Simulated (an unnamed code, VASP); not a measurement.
Two plane-wave programs on Os

INCAR

```
  PREC = Accurate
  ENCUT = 600
  EDIFF = 1E-6
  ISMEAR = 0
  SIGMA = 0.15
  LREAL = F
  LASPH = T
  NELM = 120
  ALGO = Normal
  ISIF = 2
  LWAVE = F
  LCHARG = F
  GGA = PE
  NBANDS = 15
  GGA_COMPAT = F
```

KPOINTS

```
regular mesh
0
Gamma
  18 18 12
```

Contents of POSCAR:

```
Os
1.0
    2.7340999755      0.0000000000      0.0000000000
   -1.3670499878      2.3678000353      0.0000000000
    0.0000000000      0.0000000000      4.3197000000
Os
2
Direct
    0.3650083054      0.7300166108      0.2152753663
    0.6666666667      0.3333333333      0.7500000000
```

Input for the unnamed code:

```yaml
crystal:
  lattice:
    - [2.7340999755, 0.0, 0.0]
    - [-1.3670499878, 2.3678000353, 0.0]
    - [0.0, 0.0, 4.3197]
  atoms:
    - { symbol: Os, position: [0.3650083054, 0.7300166108, 0.2152753663] }
    - { symbol: Os, position: [0.6666666667, 0.3333333333, 0.75] }
basis:
  ecutwfc: 420
kpoints:
  mp_grid: { grid: [18, 18, 12] }
hamiltonian:
  xc: pbe
scf:
  occupations: { method: gaussian, width: 0.15 }
output:
  forces: true
  stress: true
  eigenvalues: true
```

Alike in both runs: task single point; functional PBE; k mesh 18 × 18 × 12; occupations gaussian, width 0.15 eV; no spin polarisation.

|  | VASP | unnamed code |
| --- | --- | --- |
| version | VASP 6.6.1 | unnamed code |
| potentials or method | VASP PAW PBE potentials, release 64 (Os) | scalar-relativistic, plane waves, PAW |
| plane-wave cutoff (eV) | 600 | 420 |
| valence electrons in the cell | 16 | 32 |

|  | VASP | unnamed code | unnamed code less VASP |
| --- | --- | --- | --- |
| gap on the k mesh at the Fermi level (eV) | none | none | - |
| pressure (GPa) | 16.2 | 15.8 | -0.34 |
| traceless stress, the component that is largest in VASP (GPa) | 7.43 | 7.60 | +0.169 |
| rms of the force components (eV/Å) | 1.834 | 1.853 | +0.0182 |

Atom by atom the forces differ by 0.019 eV/Å (rms over components). A gap of «none» marks a metal or a gap that the smearing closes. The functional is the same, so the differences come from potentials, cutoffs and numerics. VASP's potentials hold 16 valence electrons a cell and the unnamed code's 32, so a difference there can come from the potentials and not from the codes.

Neither program's run includes spin-orbit coupling.

How long it took:

- unnamed code: 24 s of wall time on 1 thread of an Arm Neoverse V1, started by `dft run input.yaml --threads 1 --pin off --max-ram 2560MiB --backend cpu --events-out ev --progress --plain --runs-dir out`.

Each run was timed once on a shared host, so it is rough. A run may also have computed things that aren't shown. The unnamed code was a development build.
